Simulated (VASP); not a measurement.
Input of a VASP 6.6.1 run:

INCAR

```
SYSTEM = CdSe
PREC = Accurate ; ENCUT = 600
EDIFF = 1E-8 ; ISMEAR = 0
SIGMA = 0.01 ; LREAL = .FALSE.
LASPH = .TRUE. ; NELM = 100
ALGO = Normal ; ISIF = 3
LWAVE = .FALSE. ; LCHARG = .TRUE.
GGA = CA ; IBRION = 6
NFREE = 2 ; POTIM = 0.015
NSW = 1
```

Contents of KPOINTS:

```
Automatic mesh
0
G
  6 6 6
  0 0 0
```

File POSCAR:

```
CdSe
1.0
    0.0000000000      2.8363331821      2.8363331821
    2.8363331821      0.0000000000      2.8363331821
    2.8363331821      2.8363331821      0.0000000000
Cd Se
1 1
Direct
    0.0000000000      0.0000000000      0.0000000000
    0.7500000000      0.7500000000      0.7500000000
```

Potentials or basis: VASP PAW LDA potentials, release 64 (Cd, Se).

Run with:

```bash
$ cat potpaw_LDA.64/Cd/POTCAR potpaw_LDA.64/Se/POTCAR > POTCAR
$ mpirun -np 1 vasp_std > vasp.out
```

**Question.** Predict the elastic constants C11, C12, C44.

**Answer.** 126, 126, 7 GPa.

**Question.** Predict the Voigt bulk modulus.

**Answer.** 126 GPa.

**Question.** Estimate the highest phonon frequency at Γ, LO-TO splitting left out.

**Answer.** 238 cm⁻¹.

Phonon frequencies in cm⁻¹ (negative: imaginary):
```
              q point        frequencies
(0.000, 0.000, 0.000)  0 0 0 238 238 238
```

On the elastic constants: the cell is under a pressure of 15.9 GPa, the mean of the first three numbers on the first "in kB" line of OUTCAR. By the convention of its IBRION = 6 tables, VASP leaves the pressure out of the nine constants of the upper-left block (C11, C12, …, C33). The slopes of stress against strain, which give the moduli and decide stability, include it. So 15.9 GPa was added to those nine, and the others, such as C44, are unchanged. That makes C11 126 GPa in place of 110, and the Voigt bulk modulus 126 GPa in place of 110.

Caveat: the cell is under stress, which shifts elastic constants; the elastic tensor has a negative eigenvalue, so either the cell is unstable as it stands or the mesh is too thin.

Timing: the LDA elastic-constant run behind this (2 atoms in its input) took 2 min of wall time on one MPI rank of Intel Xeon 6975P-C (Granite Rapids). The host was shared with other jobs, which can slow a run.
